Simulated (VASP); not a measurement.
# AlCo in VASP: a series of runs, part 2 of 2

VASP 6.6.1. Earlier steps stand in the parts before.

**3. Single point, PBE**

INCAR reads:

```
  PREC = Accurate
  ENCUT = 520
  EDIFF = 1E-7
  ISMEAR = -1
  SIGMA = 0.1
  LREAL = False
  LASPH = True
  NELM = 100
  ALGO = Normal
  ISIF = 2
  LWAVE = False
  LCHARG = True
  LDIPOL = True
  IDIPOL = 3
  DIPOL = 0.5 0.5 0.500
  GGA = PE
  LELF = True
  LVHAR = True
  LVACPOTAV = True
  NBANDS = 27
```

KPOINTS reads:

```
Automatic mesh
0
Gamma
  13 9 1
```

POSCAR reads:

```
AlCo
1.0
    2.8528193273      0.0000000000      0.0000000000
    0.0000000000      4.0344957836      0.0000000000
    0.0000000000      0.0000000000     20.0345000000
Co Al
3 3
Direct
    0.7500000000      0.2500000000      0.4030533657
    0.7500000000      0.7500000000      0.4999999953
    0.7500000000      0.2500000000      0.5969466387
    0.2500000000      0.7500000000      0.3953038504
    0.2500000000      0.2500000000      0.5000000046
    0.2500000000      0.7500000000      0.6046961452
```

Potentials or basis: VASP PAW PBE potentials, release 64 (Co, Al).

Run with:

```bash
cat potpaw_PBE.64/Co/POTCAR potpaw_PBE.64/Al/POTCAR > POTCAR
mpirun -np 1 vasp_std > vasp.out
```

OUTCAR:

```text
PREC = Accurate
   ENCUT = 520
   EDIFF = 1E-7
   ISMEAR = -1
   LREAL = False
   LASPH = True
   NELM = 100
   ISIF = 2
   GGA = PE

 ion  position               nearest neighbor table
   1  0.750  0.250  0.403-   5 2.41   5 2.41   4 2.48   4 2.48   4 2.48   4 2.48   2 2.80   2 2.80

   2  0.750  0.750  0.500-   5 2.47   5 2.47   5 2.47   5 2.47   4 2.54   4 2.54   6 2.54   6 2.54
                             1 2.80   1 2.80   3 2.80   3 2.80
   3  0.750  0.250  0.597-   5 2.41   5 2.41   6 2.48   6 2.48   6 2.48   6 2.48   2 2.80   2 2.80

   4  0.250  0.750  0.395-   1 2.48   1 2.48   1 2.48   1 2.48   2 2.54   2 2.54   5 2.91   5 2.91

   5  0.250  0.250  0.500-   3 2.41   3 2.41   1 2.41   1 2.41   2 2.47   2 2.47   2 2.47   2 2.47
                             6 2.91   6 2.91   4 2.91   4 2.91
   6  0.250  0.750  0.605-   3 2.48   3 2.48   3 2.48   3 2.48   2 2.54   2 2.54   5 2.91   5 2.91

  LATTYP: Found a simple orthorhombic cell.
 ALAT       =     2.8528193273
 B/A-ratio  =     1.4142135623
 C/A-ratio  =     7.0227020016

  Lattice vectors:

 A1 = (   2.8528193273,   0.0000000000,   0.0000000000)
 A2 = (   0.0000000000,   4.0344957836,   0.0000000000)
 A3 = (   0.0000000000,   0.0000000000,  20.0345000000)

Analysis of symmetry for initial positions (statically):
=====================================================================
 Subroutine PRICEL returns:
 Original cell was already a primitive cell.

 Routine SETGRP: Setting up the symmetry group for a
 simple orthorhombic supercell.

 Subroutine GETGRP returns: Found  8 space group operations
 (whereof  2 operations were pure point group operations)
 out of a pool of  8 trial point group operations.

The static configuration has the point symmetry C_1h.
 The point group associated with its full space group is D_2h.

Analysis of symmetry for dynamics (positions and initial velocities):
=====================================================================
 Subroutine PRICEL returns:
 Original cell was already a primitive cell.

[... 142 lines left out ...]
   LHFCALC =     F    Hartree Fock is set to
   AEXX    =    0.0000 exact exchange contribution
   IVDW    =     0    specifies the selected vdW correction
   LEPSILON=     F    determine dielectric tensor
   LRPA    =     F    only Hartree local field effects (RPA)
 non-spin polarized calculation
  energy-cutoff  :      520.00
  volume of cell :      230.59
 maximum number of plane-waves:      6243
 NGX is ok and might be reduce to    24
   NGX = 11   NGY = 15   NGZ = 75

 number of electron      35.9999988 magnetization

 dipolmoment           0.000000      0.000000      0.000001 electrons x Angstroem

 Free energy of the ion-electron system (eV)
  ---------------------------------------------------
  ext. energy  EPLUGINS =         0.00000000
  ---------------------------------------------------
  free energy    TOTEN  =       -32.92527062 eV

  energy without entropy =      -32.74599363  energy(sigma->0) =      -32.83563212

 E-fermi :  -0.1883     XC(G=0):  -4.7418

 val. band max:       -0.1930689107   @ k =   0.4615   0.0000   0.0000
 cond. band min:      -0.1854169195   @ k =   0.3077   0.1111   0.0000
 fundamental gap:      0.0076519912
 Fermi energy:        -0.1883472329

 k-point     1 :       0.0000    0.0000    0.0000
  band No.  band energies     occupation
      1      -9.9944      2.00000
      2      -7.9224      2.00000
      3      -5.5445      2.00000
      4      -3.0277      2.00000
      5      -2.5759      2.00000
      6      -2.5197      2.00000
[... 709 lines left out ...]
     26       5.6844      0.00000
     27       6.1532      0.00000

 [... further k-points ...]

------------------------ aborting loop because EDIFF is reached ----------------------------------------

  FORCE on cell =-STRESS in cart. coord.  units (eV):
  Direction    XX          YY          ZZ          XY          YZ          ZX
  --------------------------------------------------------------------------------------
  -------------------------------------------------------------------------------------
  Total       -4.9634643     -2.9899620     -0.0270955      0.0000000      0.0000000      0.0000000
  in kB      -34.4868435    -20.7746737     -0.1882634      0.0000000      0.0000000      0.0000000
  external PRESSURE =     -18.4832602 kB  Pullay stress =       0.0000000 kB

 VOLUME and BASIS-vectors are now :
 -----------------------------------------------------------------------------
  energy-cutoff  :      520.00
  volume of cell :      230.59
      direct lattice vectors                 reciprocal lattice vectors
     2.852819327  0.000000000  0.000000000     0.350530435  0.000000000  0.000000000
     0.000000000  4.034495784  0.000000000     0.000000000  0.247862448  0.000000000
     0.000000000  0.000000000 20.034500000     0.000000000  0.000000000  0.049913899

 POSITION                                       TOTAL-FORCE (eV/Angst)
 -----------------------------------------------------------------------------------
      2.13961      1.00862      8.07497         0.000000     -0.000000     -0.010173
      2.13961      3.02587     10.01725        -0.000000     -0.000000      0.000000
      2.13961      1.00862     11.95953         0.000000     -0.000000      0.010173
      0.71320      3.02587      7.91971        -0.000000      0.000000      0.014736
      0.71320      1.00862     10.01725        -0.000000     -0.000000      0.000000
      0.71320      3.02587     12.11478        -0.000000     -0.000000     -0.014736
 -----------------------------------------------------------------------------------
    total drift:                                0.000000      0.000000      0.000064

  FREE ENERGIE OF THE ION-ELECTRON SYSTEM (eV)
  ---------------------------------------------------
  free  energy   TOTEN  =       -32.9252706214 eV

  energy  without entropy=      -32.7459936256  energy(sigma->0) =      -32.83563212

 vacuum level on the upper side and lower side of the slab         4.623         4.623
```

OSZICAR:

```text
N       E                     dE             d eps       ncg     rms          rms(c)
DAV:   1     0.218350038590E+03    0.21835E+03   -0.13809E+04  1890   0.112E+03
DAV:   2    -0.246781547312E+02   -0.24303E+03   -0.23177E+03  1971   0.271E+02
DAV:   3    -0.376844083889E+02   -0.13006E+02   -0.12693E+02  2270   0.864E+01
[... 21 lines left out ...]
DAV:  25    -0.329252676290E+02   -0.13930E-05   -0.16498E-07  1705   0.583E-03    0.142E-03
DAV:  26    -0.329252698680E+02   -0.22390E-05   -0.22152E-07  1437   0.208E-03    0.566E-04
DAV:  27    -0.329252702889E+02   -0.42093E-06   -0.22256E-08  1512   0.109E-03    0.282E-04
DAV:  28    -0.329252705601E+02   -0.27120E-06   -0.11317E-08  1320   0.485E-04    0.102E-04
DAV:  29    -0.329252706214E+02   -0.61240E-07   -0.24525E-09  1294   0.283E-04
   1 F= -.32925271E+02 E0= -.32835632E+02  d E =-.179277E+00
```

Run time: 6.7 min. Hardware: 1 thread of AMD EPYC 9R14 (Zen 4), shared host; peak memory 0.39 GiB.

What came out:

```
Free energy            : -32.9253 eV
Largest force          : 0.015 eV/Å
Band gap on the k mesh : zero (bands 18 and 19 overlap by 0.99 eV)
```

Forces on the atoms (eV/Å):
```
Co   0.000  0.000 -0.010
Co   0.000  0.000  0.000
Co   0.000  0.000  0.010
Al   0.000  0.000  0.015
Al   0.000  0.000  0.000
Al   0.000  0.000 -0.015
```

Caveat: the run has no spin polarisation.

**4. Single point, PBE**

INCAR reads:

```
PREC = Accurate
ENCUT = 520
EDIFF = 1E-7
ISMEAR = -1
SIGMA = 0.1
LREAL = F
LASPH = T
NELM = 80
ALGO = Normal
ISIF = 2
LWAVE = F
LCHARG = F
LDIPOL = T
IDIPOL = 3
DIPOL = 0.5 0.5 0.500
GGA = PE
NBANDS = 27
```

KPOINTS is that of step 3.

POSCAR: that of step 3 with these lines changed.

```diff
@@ -10,3 +10,3 @@
     0.7500000000      0.7500000000      0.4999999953
-    0.7500000000      0.2500000000      0.5969466387
+    0.7500000000      0.2500000000      0.5969466386
     0.2500000000      0.7500000000      0.3953038504
```

Potentials or basis: VASP PAW PBE potentials, release 64 (Co, Al).

Run with:

```bash
cat potpaw_PBE.64/Co/POTCAR potpaw_PBE.64/Al/POTCAR > POTCAR
mpirun -np 1 vasp_std > vasp.out
```

OUTCAR:

```text
PREC = Accurate
   ENCUT = 520
   EDIFF = 1E-7
   ISMEAR = -1
   LREAL = F
   LASPH = T
   NELM = 80
   ISIF = 2
   GGA = PE

 ion  position               nearest neighbor table
   1  0.750  0.250  0.403-   5 2.41   5 2.41   4 2.48   4 2.48   4 2.48   4 2.48   2 2.80   2 2.80

   2  0.750  0.750  0.500-   5 2.47   5 2.47   5 2.47   5 2.47   4 2.54   4 2.54   6 2.54   6 2.54
                             1 2.80   1 2.80   3 2.80   3 2.80
   3  0.750  0.250  0.597-   5 2.41   5 2.41   6 2.48   6 2.48   6 2.48   6 2.48   2 2.80   2 2.80

   4  0.250  0.750  0.395-   1 2.48   1 2.48   1 2.48   1 2.48   2 2.54   2 2.54   5 2.91   5 2.91

   5  0.250  0.250  0.500-   3 2.41   3 2.41   1 2.41   1 2.41   2 2.47   2 2.47   2 2.47   2 2.47
                             6 2.91   6 2.91   4 2.91   4 2.91
   6  0.250  0.750  0.605-   3 2.48   3 2.48   3 2.48   3 2.48   2 2.54   2 2.54   5 2.91   5 2.91

  LATTYP: Found a simple orthorhombic cell.
 ALAT       =     2.8528193273
 B/A-ratio  =     1.4142135623
 C/A-ratio  =     7.0227020016

  Lattice vectors:

 A1 = (   2.8528193273,   0.0000000000,   0.0000000000)
 A2 = (   0.0000000000,   4.0344957836,   0.0000000000)
 A3 = (   0.0000000000,   0.0000000000,  20.0345000000)

Analysis of symmetry for initial positions (statically):
=====================================================================
 Subroutine PRICEL returns:
 Original cell was already a primitive cell.

 Routine SETGRP: Setting up the symmetry group for a
 simple orthorhombic supercell.

 Subroutine GETGRP returns: Found  8 space group operations
 (whereof  2 operations were pure point group operations)
 out of a pool of  8 trial point group operations.

The static configuration has the point symmetry C_1h.
 The point group associated with its full space group is D_2h.

Analysis of symmetry for dynamics (positions and initial velocities):
=====================================================================
 Subroutine PRICEL returns:
 Original cell was already a primitive cell.

 Routine SETGRP: Setting up the symmetry group for a
 simple orthorhombic supercell.

 Subroutine GETGRP returns: Found  8 space group operations
 (whereof  2 operations were pure point group operations)
 out of a pool of  8 trial point group operations.

The dynamic configuration has the point symmetry C_1h.
 The point group associated with its full space group is D_2h.

 Subroutine INISYM returns: Found  8 space group operations
 (whereof  2 operations are pure point group operations),
 and found     1 'primitive' translations

----------------------------------------------------------------------------------------

                                     Primitive cell

  volume of cell :     230.5908

  direct lattice vectors                    reciprocal lattice vectors
     2.852819327  0.000000000  0.000000000     0.350530435  0.000000000  0.000000000
     0.000000000  4.034495784  0.000000000     0.000000000  0.247862448  0.000000000
     0.000000000  0.000000000 20.034500000     0.000000000  0.000000000  0.049913899

  length of vectors
     2.852819327  4.034495784 20.034500000     0.350530435  0.247862448  0.049913899

  position of ions in fractional coordinates (direct lattice)
     0.750000000  0.250000000  0.403053366
     0.750000000  0.750000000  0.499999995
[... 67 lines left out ...]
   k-points           NKPTS =     35   k-points in BZ     NKDIM =     35   number of bands    NBANDS=     27
   number of dos      NEDOS =    301   number of ions     NIONS =      6
   total plane-waves  NPLWV = 108000
   dimension x,y,z NGX =    24 NGY =   30 NGZ =  150
   dimension x,y,z NGXF=    48 NGYF=   60 NGZF=  300
   ions per type =               3   3
   NGX,Y,Z   is equivalent  to a cutoff of  13.99, 12.36, 12.45 a.u.
   NGXF,Y,Z  is equivalent  to a cutoff of  27.97, 24.72, 24.89 a.u.
 SYSTEM =  unknown system
   PREC   = accura    normal or accurate (medium, high low for compatibility)
   ISTART =      0    job   : 0-new  1-cont  2-samecut
   ICHARG =      2    charge: 1-file 2-atom 10-const
   ISPIN  =      1    spin polarized calculation?
   LNONCOLLINEAR =      F non collinear calculations
   LSORBIT =      F    spin-orbit coupling
   LASPH  =      T    aspherical Exc in radial PAW
   ENCUT  =  520.0 eV  38.22 Ry    6.18 a.u.   5.30  7.50 37.25*2*pi/ulx,y,z
   NELM   =     80;   NELMIN=  2; NELMDL= -5     # of ELM steps
   EDIFF  = 0.1E-06   stopping-criterion for ELM
   LREAL  =      F    real-space projection
   EDIFFG = 0.1E-05   stopping-criterion for IOM
   NSW    =      0    number of steps for IOM
   IBRION =     -1    ionic relax: 0-MD 1-quasi-New 2-CG
   NFREE  =      0    steps in history (QN), initial steepest desc. (CG)
   ISIF   =      2    stress and relaxation
   ISYM   =      2    0-nonsym 1-usesym 2-fastsym
   POTIM  = 0.5000    time-step for ionic-motion
   TEBEG  =    0.0;   TEEND  =   0.0 temperature during run
   PSTRESS=    0.0 pullay stress
   NELECT =      36.0000    total number of electrons
   NUPDOWN=      -1.0000    fix difference up-down
   EMIN   =  10.00;   EMAX   =-10.00  energy-range for DOS
   EFERMI =   0.00;   METHOD = LEGACY
   ISMEAR =    -1;   SIGMA  =   0.10  broadening in eV -4-tet -1-fermi 0-gaus
   EFERMI_NEDOS =   21; number of points for ismear=-14 and -15
   IALGO  =     38    algorithm
   IMIX   =      4    mixing-type and parameters
     AMIX     =   0.40;   BMIX     =  1.00
     AMIX_MAG =   1.60;   BMIX_MAG =  1.00
  volume/ion in A,a.u.               =      38.43       259.35
  Fermi-wavevector in a.u.,A,eV,Ry     =   0.881512  1.665816 10.572594  0.777064
  Thomas-Fermi vector in A             =   2.002018
   LORBIT       =      0    0 simple, 1 ext, 2 COOP (PROOUT), +10 PAW based schemes
   GGA     = PE    functional components
   LHFCALC =     F    Hartree Fock is set to
   AEXX    =    0.0000 exact exchange contribution
   IVDW    =     0    specifies the selected vdW correction
   LEPSILON=     F    determine dielectric tensor
   LRPA    =     F    only Hartree local field effects (RPA)
 non-spin polarized calculation
  energy-cutoff  :      520.00
  volume of cell :      230.59
 maximum number of plane-waves:      6243
 NGX is ok and might be reduce to    24
   NGX = 11   NGY = 15   NGZ = 75

 number of electron      35.9999988 magnetization

 dipolmoment           0.000000      0.000000      0.000001 electrons x Angstroem

 Free energy of the ion-electron system (eV)
  ---------------------------------------------------
  ext. energy  EPLUGINS =         0.00000000
  ---------------------------------------------------
  free energy    TOTEN  =       -32.92527062 eV

  energy without entropy =      -32.74599363  energy(sigma->0) =      -32.83563212

 E-fermi :  -0.1883     XC(G=0):  -4.7418

 val. band max:       -0.1930689114   @ k =   0.4615   0.0000   0.0000
 cond. band min:      -0.1854169208   @ k =   0.3077   0.1111   0.0000
 fundamental gap:      0.0076519905
 Fermi energy:        -0.1883472339

 k-point     1 :       0.0000    0.0000    0.0000
  band No.  band energies     occupation
      1      -9.9944      2.00000
      2      -7.9224      2.00000
      3      -5.5445      2.00000
      4      -3.0277      2.00000
      5      -2.5759      2.00000
      6      -2.5197      2.00000
[... 709 lines left out ...]
     26       5.6844      0.00000
     27       6.1532      0.00000

 [... further k-points ...]

------------------------ aborting loop because EDIFF is reached ----------------------------------------

 vacuum level on the upper side and lower side of the slab       (xc-potential included)        -0.091        -0.090

  FORCE on cell =-STRESS in cart. coord.  units (eV):
  Direction    XX          YY          ZZ          XY          YZ          ZX
  --------------------------------------------------------------------------------------
  -------------------------------------------------------------------------------------
  Total       -4.9634643     -2.9899620     -0.0270955      0.0000000      0.0000000      0.0000000
  in kB      -34.4868436    -20.7746735     -0.1882632      0.0000000      0.0000000      0.0000000
  external PRESSURE =     -18.4832601 kB  Pullay stress =       0.0000000 kB

 VOLUME and BASIS-vectors are now :
 -----------------------------------------------------------------------------
  energy-cutoff  :      520.00
  volume of cell :      230.59
      direct lattice vectors                 reciprocal lattice vectors
     2.852819327  0.000000000  0.000000000     0.350530435  0.000000000  0.000000000
     0.000000000  4.034495784  0.000000000     0.000000000  0.247862448  0.000000000
     0.000000000  0.000000000 20.034500000     0.000000000  0.000000000  0.049913899

 POSITION                                       TOTAL-FORCE (eV/Angst)
 -----------------------------------------------------------------------------------
      2.13961      1.00862      8.07497        -0.000000      0.000000     -0.010173
      2.13961      3.02587     10.01725         0.000000      0.000000      0.000000
      2.13961      1.00862     11.95953        -0.000000      0.000000      0.010173
      0.71320      3.02587      7.91971         0.000000     -0.000000      0.014736
      0.71320      1.00862     10.01725         0.000000      0.000000      0.000000
      0.71320      3.02587     12.11478         0.000000      0.000000     -0.014736
 -----------------------------------------------------------------------------------
    total drift:                                0.000000      0.000000      0.000064

  FREE ENERGIE OF THE ION-ELECTRON SYSTEM (eV)
  ---------------------------------------------------
  free  energy   TOTEN  =       -32.9252706214 eV

  energy  without entropy=      -32.7459936257  energy(sigma->0) =      -32.83563212

 vacuum level on the upper side and lower side of the slab         4.564         4.564
```

It took 7.5 min on 1 thread of AMD EPYC 9R14 (Zen 4), shared host; peak memory 0.39 GiB.

Results:

| Item | Value |
| --- | --- |
| Free energy | -32.9253 eV |
| Largest force | 0.015 eV/Å |
| Band gap on the k mesh | zero (bands 18 and 19 overlap by 0.99 eV) |

Forces in eV/Å, atoms in the order of the input:
```
Co   0.000  0.000 -0.010
Co   0.000  0.000  0.000
Co   0.000  0.000  0.010
Al   0.000  0.000  0.015
Al   0.000  0.000  0.000
Al   0.000  0.000 -0.015
```

Caveat: the run has no spin polarisation.
